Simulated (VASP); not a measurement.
# NbSi (P1) in VASP: further runs

NbSi is run at these levels: PBE; tasks: single point.

Program: VASP 6.6.1. These are calculated values, not measurements. Logs are shortened: lines on timing, memory, paths and dates and some standing lists are left out, and cuts for length are marked.

## Step 1: The cell of the first run

The typed cell holds 2 atoms: a = 3.640 Å, b = 3.640 Å, c = 3.640 Å, α = 60.00°, β = 60.00°, γ = 60.00°.

## Step 2: Single point, PBE (atoms moved at random)

Input file INCAR:

```
SYSTEM = NbSi
ALGO = Normal
EDIFF = 1E-6
ENCUT = 520
GGA = PE
ISIF = 2
ISMEAR = -1
LASPH = .TRUE.
LCHARG = .TRUE.
LELF = .TRUE.
LREAL = .FALSE.
LVHAR = .TRUE.
LWAVE = .FALSE.
NBANDS = 16
NELM = 60
PREC = Accurate
SIGMA = 0.05
```

Input file KPOINTS:

```
k-points
0
G
  9 9 9
  0 0 0
```

Input file POSCAR:

```
NbSi
1.0
    0.0000000000      2.5738300000      2.5738300000
    2.5738300000      0.0000000000      2.5738300000
    2.5738300000      2.5738300000      0.0000000000
Nb Si
1 1
Direct
   -0.0004460000     -0.0017470000     -0.0063790000
    0.5090450000      0.5005280000      0.4925330000
```

Potentials or basis: VASP PAW PBE potentials, release 64 (Nb_sv, Si).

On the command line:

```bash
> cat potpaw_PBE.64/Nb_sv/POTCAR potpaw_PBE.64/Si/POTCAR > POTCAR
> mpirun -np 1 vasp_std > vasp.out
```

OUTCAR:

```text
SYSTEM = NbSi
   EDIFF = 1E-6
   ENCUT = 520
   GGA = PE
   ISIF = 2
   ISMEAR = -1
   LASPH = .TRUE.
   LREAL = .FALSE.
   NELM = 60
   PREC = Accurate

 ion  position               nearest neighbor table
   1  1.000  0.998  0.994-   2 2.54   2 2.55   2 2.57   2 2.58   2 2.60   2 2.60
   2  0.509  0.501  0.493-   1 2.54   1 2.55   1 2.57   1 2.58   1 2.60   1 2.60

  LATTYP: Found a face centered cubic cell.
 ALAT       =     5.1476600000

  Lattice vectors:

 A1 = (   0.0000000000,   2.5738300000,   2.5738300000)
 A2 = (   2.5738300000,   0.0000000000,   2.5738300000)
 A3 = (   2.5738300000,   2.5738300000,   0.0000000000)

Analysis of symmetry for initial positions (statically):
=====================================================================
 Subroutine PRICEL returns:
 Original cell was already a primitive cell.

 Routine SETGRP: Setting up the symmetry group for a
 face centered cubic supercell.

 Subroutine GETGRP returns: Found  1 space group operations
 (whereof  1 operations were pure point group operations)
 out of a pool of 48 trial point group operations.

The static configuration has the point symmetry C_1 .

Analysis of symmetry for dynamics (positions and initial velocities):
=====================================================================
 Subroutine PRICEL returns:
 Original cell was already a primitive cell.

 Routine SETGRP: Setting up the symmetry group for a
 face centered cubic supercell.

 Subroutine GETGRP returns: Found  1 space group operations
 (whereof  1 operations were pure point group operations)
 out of a pool of 48 trial point group operations.

The dynamic configuration has the point symmetry C_1 .

 Subroutine INISYM returns: Found  1 space group operations
 (whereof  1 operations are pure point group operations),
 and found     1 'primitive' translations

----------------------------------------------------------------------------------------

                                     Primitive cell

  volume of cell :      34.1012

  direct lattice vectors                    reciprocal lattice vectors
     0.000000000  2.573830000  2.573830000    -0.194263024  0.194263024  0.194263024
     2.573830000  0.000000000  2.573830000     0.194263024 -0.194263024  0.194263024
     2.573830000  2.573830000  0.000000000     0.194263024  0.194263024 -0.194263024

  length of vectors
     3.639945293  3.639945293  3.639945293     0.336473428  0.336473428  0.336473428

  position of ions in fractional coordinates (direct lattice)
     0.999554000  0.998253000  0.993621000
[... 73 lines left out ...]
   LNONCOLLINEAR =      F non collinear calculations
   LSORBIT =      F    spin-orbit coupling
   LASPH  =      T    aspherical Exc in radial PAW
   ENCUT  =  520.0 eV  38.22 Ry    6.18 a.u.   6.77  6.77  6.77*2*pi/ulx,y,z
   NELM   =     60;   NELMIN=  2; NELMDL= -5     # of ELM steps
   EDIFF  = 0.1E-05   stopping-criterion for ELM
   LREAL  =      F    real-space projection
   EDIFFG = 0.1E-04   stopping-criterion for IOM
   NSW    =      0    number of steps for IOM
   IBRION =     -1    ionic relax: 0-MD 1-quasi-New 2-CG
   NFREE  =      0    steps in history (QN), initial steepest desc. (CG)
   ISIF   =      2    stress and relaxation
   ISYM   =      2    0-nonsym 1-usesym 2-fastsym
   POTIM  = 0.5000    time-step for ionic-motion
   TEBEG  =    0.0;   TEEND  =   0.0 temperature during run
   PSTRESS=    0.0 pullay stress
   NELECT =      17.0000    total number of electrons
   NUPDOWN=      -1.0000    fix difference up-down
   EMIN   =  10.00;   EMAX   =-10.00  energy-range for DOS
   EFERMI =   0.00;   METHOD = LEGACY
   ISMEAR =    -1;   SIGMA  =   0.05  broadening in eV -4-tet -1-fermi 0-gaus
   EFERMI_NEDOS =   21; number of points for ismear=-14 and -15
   IALGO  =     38    algorithm
   IMIX   =      4    mixing-type and parameters
     AMIX     =   0.40;   BMIX     =  1.00
     AMIX_MAG =   1.60;   BMIX_MAG =  1.00
  volume/ion in A,a.u.               =      17.05       115.06
  Fermi-wavevector in a.u.,A,eV,Ry     =   1.298079  2.453015 22.925957  1.685010
  Thomas-Fermi vector in A             =   2.429431
   LORBIT       =      0    0 simple, 1 ext, 2 COOP (PROOUT), +10 PAW based schemes
   GGA     = PE    functional components
   LHFCALC =     F    Hartree Fock is set to
   AEXX    =    0.0000 exact exchange contribution
   IVDW    =     0    specifies the selected vdW correction
   LEPSILON=     F    determine dielectric tensor
   LRPA    =     F    only Hartree local field effects (RPA)
 non-spin polarized calculation
  energy-cutoff  :      520.00
  volume of cell :       34.10
 maximum number of plane-waves:       941
   NGX = 13   NGY = 13   NGZ = 13

 number of electron      17.0000000 magnetization

 Free energy of the ion-electron system (eV)
  ---------------------------------------------------
  ext. energy  EPLUGINS =         0.00000000
  ---------------------------------------------------
  free energy    TOTEN  =       -16.10059257 eV

  energy without entropy =      -16.09042892  energy(sigma->0) =      -16.09551074

 E-fermi :  10.2337     XC(G=0): -11.5917

 val. band max:       10.1584063395   @ k =   0.2222  -0.3333  -0.3333
 cond. band min:      10.2361669319   @ k =   0.1111  -0.3333  -0.1111
 fundamental gap:      0.0777605923
 Fermi energy:        10.2337391692

 k-point     1 :       0.0000    0.0000    0.0000
  band No.  band energies     occupation
      1     -45.0326      2.00000
      2     -21.0503      2.00000
      3     -21.0499      2.00000
      4     -21.0495      2.00000
      5      -0.4119      2.00000
      6       9.0046      2.00000
[... 433 lines left out ...]
      3     -21.0683      2.00000
      4     -21.0647      2.00000
      5       0.4059      2.00000
      6       7.5309      2.00000
[... 8 lines left out ...]
     15      20.5708      0.00000
     16      21.2019      0.00000

 [... further k-points ...]
[... 5 lines left out ...]
  --------------------------------------------------------------------------------------
  -------------------------------------------------------------------------------------
  Total       -0.0458543     -0.0227738      0.0001348     -0.0013949     -0.0140387     -0.0019945
  in kB       -2.1543756     -1.0699798      0.0063326     -0.0655371     -0.6595817     -0.0937091
  external PRESSURE =      -1.0726742 kB  Pullay stress =       0.0000000 kB

 VOLUME and BASIS-vectors are now :
 -----------------------------------------------------------------------------
  energy-cutoff  :      520.00
  volume of cell :       34.10
      direct lattice vectors                 reciprocal lattice vectors
     0.000000000  2.573830000  2.573830000    -0.194263024  0.194263024  0.194263024
     2.573830000  0.000000000  2.573830000     0.194263024 -0.194263024  0.194263024
     2.573830000  2.573830000  0.000000000     0.194263024  0.194263024 -0.194263024

 POSITION                                       TOTAL-FORCE (eV/Angst)
 -----------------------------------------------------------------------------------
      5.12675      5.13009      5.14202         0.031612      0.224360      0.315067
      2.55597      2.57789      2.59847        -0.031612     -0.224360     -0.315067
 -----------------------------------------------------------------------------------
    total drift:                                0.000022     -0.000068     -0.000107

  FREE ENERGIE OF THE ION-ELECTRON SYSTEM (eV)
  ---------------------------------------------------
  free  energy   TOTEN  =       -16.1005925680 eV

  energy  without entropy=      -16.0904289158  energy(sigma->0) =      -16.09551074
```

OSZICAR:

```text
N       E                     dE             d eps       ncg     rms          rms(c)
DAV:   1     0.123424365015E+03    0.12342E+03   -0.82953E+03 11704   0.998E+02
DAV:   2    -0.118524872302E+02   -0.13528E+03   -0.12822E+03 14296   0.336E+02
DAV:   3    -0.171592378516E+02   -0.53068E+01   -0.51780E+01 19024   0.553E+01
DAV:   4    -0.173501363050E+02   -0.19090E+00   -0.19071E+00 14544   0.985E+00
DAV:   5    -0.173567489858E+02   -0.66127E-02   -0.66117E-02 19080   0.175E+00    0.860E+00
DAV:   6    -0.160935966562E+02    0.12632E+01   -0.31316E+00 19288   0.159E+01    0.262E+00
DAV:   7    -0.161001679748E+02   -0.65713E-02   -0.12749E-01 13224   0.298E+00    0.162E+00
DAV:   8    -0.161006020262E+02   -0.43405E-03   -0.20072E-02 21528   0.994E-01    0.330E-01
DAV:   9    -0.161005472758E+02    0.54750E-04   -0.91672E-04 15112   0.228E-01    0.136E-01
DAV:  10    -0.161005961844E+02   -0.48909E-04   -0.18599E-04 14936   0.146E-01    0.117E-02
DAV:  11    -0.161005937037E+02    0.24807E-05   -0.74320E-06 17280   0.306E-02    0.795E-03
DAV:  12    -0.161005925474E+02    0.11563E-05   -0.58020E-07  9960   0.991E-03    0.268E-03
DAV:  13    -0.161005925680E+02   -0.20575E-07   -0.94063E-08  7320   0.312E-03
   1 F= -.16100593E+02 E0= -.16095511E+02  d E =-.101637E-01
```

stdout:

```text
POSCAR found type information on POSCAR NbSi
 POSCAR found :  2 types and       2 ions
 scaLAPACK will be used
 LDA part: xc-table for (Slater+PW92), standard interpolation
 POSCAR, INCAR and KPOINTS ok, starting setup
 FFT: planning ... GRIDC
 FFT: planning ... GRID_SOFT
 FFT: planning ... GRID
 WAVECAR not read
 entering main loop
```

Run time: 3.1 min. Hardware: 1 thread of Intel Xeon Platinum 8488C (Sapphire Rapids), shared host; peak memory 0.31 GiB.

What came out:

```yaml
Free_energy: -16.1006 eV
Pressure: -0.1 GPa
Largest_force: 0.388 eV/Å
```

Forces in eV/Å, atoms in the order of the input:
```
Nb   0.032  0.224  0.315
Si  -0.032 -0.224 -0.315
```

Stress tensor (GPa, compression positive):
```
-0.22 -0.01 -0.01
-0.01 -0.11 -0.07
-0.01 -0.07  0.00
```

Caveat: the cell differs from its parent crystal (atoms moved at random).

## Step 3: Single point, PBE (atoms moved at random)

Input file INCAR:

```
PREC = Accurate
ENCUT = 520
EDIFF = 1E-6
ISMEAR = -1
SIGMA = 0.05
LREAL = False
LASPH = True
NELM = 80
ALGO = Normal
ISIF = 2
LWAVE = False
LCHARG = True
GGA = PE
LELF = True
LVHAR = True
NBANDS = 16
```

Input file KPOINTS:

```
regular mesh
0
Gamma
  9 9 9
```

POSCAR is that of step 2.

Potentials or basis: VASP PAW PBE potentials, release 64 (Nb_sv, Si).

On the command line:

```bash
> cat potpaw_PBE.64/Nb_sv/POTCAR potpaw_PBE.64/Si/POTCAR > POTCAR
> mpirun -np 1 vasp_std > vasp.out
```

Run time: 2.6 min. Hardware: 1 thread of Intel Xeon Platinum 8488C (Sapphire Rapids), shared host; peak memory 0.31 GiB.

Results (log left out):

```yaml
Free_energy: -16.1006 eV
Pressure: -0.1 GPa
Largest_force: 0.388 eV/Å
```

Forces in eV/Å, atoms in the order of the input:
```
Nb   0.032  0.224  0.315
Si  -0.032 -0.224 -0.315
```

Stress tensor (GPa, compression positive):
```
-0.22 -0.01 -0.01
-0.01 -0.11 -0.07
-0.01 -0.07  0.00
```

Levels at points of the mesh, in eV from the Fermi level:
| k point | band 4 | band 5 | band 6 | band 7 | band 8 | band 9 | band 10 | band 11 | band 12 | band 13 |
| --- | --- | --- | --- | --- | --- | --- | --- | --- | --- | --- |
| (0.00, 0.00, 0.00) | -31.28 | -10.65 | -1.23 | -1.23 | -1.22 | -0.70 | -0.69 | 2.45 | 2.45 | 2.45 |

Caveat: the cell differs from its parent crystal (atoms moved at random).
